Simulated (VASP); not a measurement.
Wanted: the native input for a VASP 6.6.1 run.

* Task: single point
* Functional: PBE
* Dispersion: D3(BJ)
* Potentials or basis: VASP PAW PBE potentials, release 64 (Hg, S)
* Cutoff: 500 eV
* k mesh: 9 × 9 × 4
* Occupations: gaussian, width 0.02 eV
* Spin: no spin polarisation
* Dipole correction: no
* Further INCAR settings: ALGO = Normal; EDIFF = 1e-06; NBANDS = 36

The structure of HgS lies in POSCAR:

```
HgS
1.0
    4.1622835539      0.0000000000      0.0000000000
   -2.0811417770      3.6046432954      0.0000000000
    0.0000000000      0.0000000000      9.5048359877
Hg S
3 3
Direct
    0.7136168913      0.0000000000      0.6666666667
    0.0000000000      0.7136168913      0.3333333333
    0.2863831087      0.2863831087      0.0000000000
    0.4986027186      0.0000000000      0.1666666667
    0.0000000000      0.4986027186      0.8333333333
    0.5013972814      0.5013972814      0.5000000000
```

The input as run:

INCAR

```
  ALGO = Normal
  EDIFF = 1E-6
  ENCUT = 500
  GGA = PE
  GGA_COMPAT = F
  ISIF = 2
  ISMEAR = 0
  IVDW = 12
  LASPH = T
  LCHARG = F
  LREAL = F
  LWAVE = F
  NBANDS = 36
  NELM = 120
  PREC = Accurate
  SIGMA = 0.02
```

KPOINTS

```
k-points
0
Gamma
  9 9 4
```

Potentials or basis: VASP PAW PBE potentials, release 64 (Hg, S).

The run is started by

```sh
$ cat potpaw_PBE.64/Hg/POTCAR potpaw_PBE.64/S/POTCAR > POTCAR
$ mpirun -np 1 vasp_std > vasp.out
```

It gave:

The pressure is 0.4 GPa and the largest force is 0.070 eV/Å. The band gap on the k mesh is 1.28 eV (least direct gap 1.31 eV) and the dispersion energy per atom is -0.344 eV.

Caveat: spin-orbit coupling is left out, which moves the levels of the heavy elements.

It took 73 s on 1 thread of AMD EPYC 9R45 96-Core Processor (Zen 5), on a shared host, peak memory 0.31 GiB.
